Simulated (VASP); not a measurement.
Input of a VASP 6.6.1 run:

File INCAR:

```
SYSTEM = InAs
  PREC = Accurate
  ENCUT = 600
  EDIFF = 1E-6
  ISMEAR = -1
  SIGMA = 0.05
  LREAL = Auto
  LASPH = .True.
  NELM = 100
  ALGO = Normal
  ISIF = 8
  LWAVE = .False.
  LCHARG = .False.
  GGA = PS
  IBRION = 2
  NSW = 100
  EDIFFG = -0.03
  LUSENCCL = .False.
```

The input KPOINTS:

```
Automatic mesh
0
Gamma
  1 1 1
  0.5 0.5 0.5
```

Contents of POSCAR:

```
InAs
1.0
   12.1746750000      0.0000000000      0.0000000000
    0.0000000000     12.1746750000      0.0000000000
    0.0000000000      0.0000000000     12.1746750000
In As
32 32
Direct
    0.0000000000      0.0000000000      0.0000000000
    0.0000000000      0.0000000000      0.5000000000
    0.0000000000      0.5000000000      0.0000000000
    0.0000000000      0.5000000000      0.5000000000
    0.5000000000      0.0000000000      0.0000000000
    0.5000000000      0.0000000000      0.5000000000
    0.5000000000      0.5000000000      0.0000000000
    0.5000000000      0.5000000000      0.5000000000
    0.2500000000      0.2500000000      0.0000000000
    0.2500000000      0.2500000000      0.5000000000
    0.2500000000      0.7500000000      0.0000000000
    0.2500000000      0.7500000000      0.5000000000
    0.7500000000      0.2500000000      0.0000000000
    0.7500000000      0.2500000000      0.5000000000
    0.7500000000      0.7500000000      0.0000000000
    0.7500000000      0.7500000000      0.5000000000
    0.2500000000      0.0000000000      0.2500000000
    0.2500000000      0.0000000000      0.7500000000
    0.2500000000      0.5000000000      0.2500000000
    0.2500000000      0.5000000000      0.7500000000
    0.7500000000      0.0000000000      0.2500000000
    0.7500000000      0.0000000000      0.7500000000
    0.7500000000      0.5000000000      0.2500000000
    0.7500000000      0.5000000000      0.7500000000
    0.0000000000      0.2500000000      0.2500000000
    0.0000000000      0.2500000000      0.7500000000
    0.0000000000      0.7500000000      0.2500000000
    0.0000000000      0.7500000000      0.7500000000
    0.5000000000      0.2500000000      0.2500000000
    0.5000000000      0.2500000000      0.7500000000
    0.5000000000      0.7500000000      0.2500000000
    0.5000000000      0.7500000000      0.7500000000
    0.1250000000      0.1250000000      0.1250000000
    0.1250000000      0.1250000000      0.6250000000
    0.1250000000      0.6250000000      0.1250000000
    0.1250000000      0.6250000000      0.6250000000
    0.6250000000      0.1250000000      0.1250000000
    0.6250000000      0.1250000000      0.6250000000
    0.6250000000      0.6250000000      0.1250000000
    0.6250000000      0.6250000000      0.6250000000
    0.3750000000      0.3750000000      0.1250000000
    0.3750000000      0.3750000000      0.6250000000
    0.3750000000      0.8750000000      0.1250000000
    0.3750000000      0.8750000000      0.6250000000
    0.8750000000      0.3750000000      0.1250000000
    0.8750000000      0.3750000000      0.6250000000
    0.8750000000      0.8750000000      0.1250000000
    0.8750000000      0.8750000000      0.6250000000
    0.3750000000      0.1250000000      0.3750000000
    0.3750000000      0.1250000000      0.8750000000
    0.3750000000      0.6250000000      0.3750000000
    0.3750000000      0.6250000000      0.8750000000
    0.8750000000      0.1250000000      0.3750000000
    0.8750000000      0.1250000000      0.8750000000
    0.8750000000      0.6250000000      0.3750000000
    0.8750000000      0.6250000000      0.8750000000
    0.1250000000      0.3750000000      0.3750000000
    0.1250000000      0.3750000000      0.8750000000
    0.1250000000      0.8750000000      0.3750000000
    0.1250000000      0.8750000000      0.8750000000
    0.6250000000      0.3750000000      0.3750000000
    0.6250000000      0.3750000000      0.8750000000
    0.6250000000      0.8750000000      0.3750000000
    0.6250000000      0.8750000000      0.8750000000
```

Potentials or basis: VASP PAW PBE potentials, release 64 (In_d, As).

Run with:

```sh
$ cat potpaw_PBE.64/In_d/POTCAR potpaw_PBE.64/As/POTCAR > POTCAR
$ mpirun -np 1 vasp_std > vasp.out
```

What does it give for the space group after relaxing (to 0.1 Å)?

F-43m (No. 216).

Predict the relaxed cell.

a = 12.201 Å, b = 12.201 Å, c = 12.201 Å, α = 90.00°, β = 90.00°, γ = 90.00°.

Predict the relaxed volume.

28.38 Å³/atom.

Predict the band gap on the k mesh.

1.64 eV.

The path:
| step | energy change (eV) | largest force (eV/Å) | pressure (GPa) | volume (Å³) |
| --- | --- | --- | --- | --- |
| 1 | 0.0000 | 0.0000 | 0.26 | 1804.56 |
| 2 | -0.0050 | 0.0000 | -0.15 | 1816.45 |

Caveat: the PAW data sets were made with another functional, which shifts forces and pressure a little; spin-orbit coupling is left out, which moves the levels of the heavy elements; a shifted mesh leaves out Γ, where band edges can lie. A k mesh can miss the band edges.

Run time: the PBEsol cell relaxation behind this (64 atoms in its input) took 5 min on one NVIDIA H100 GPU, with one MPI rank of AMD EPYC 7R13 (Zen 3). The host and GPU were shared with other jobs, which can slow a run.
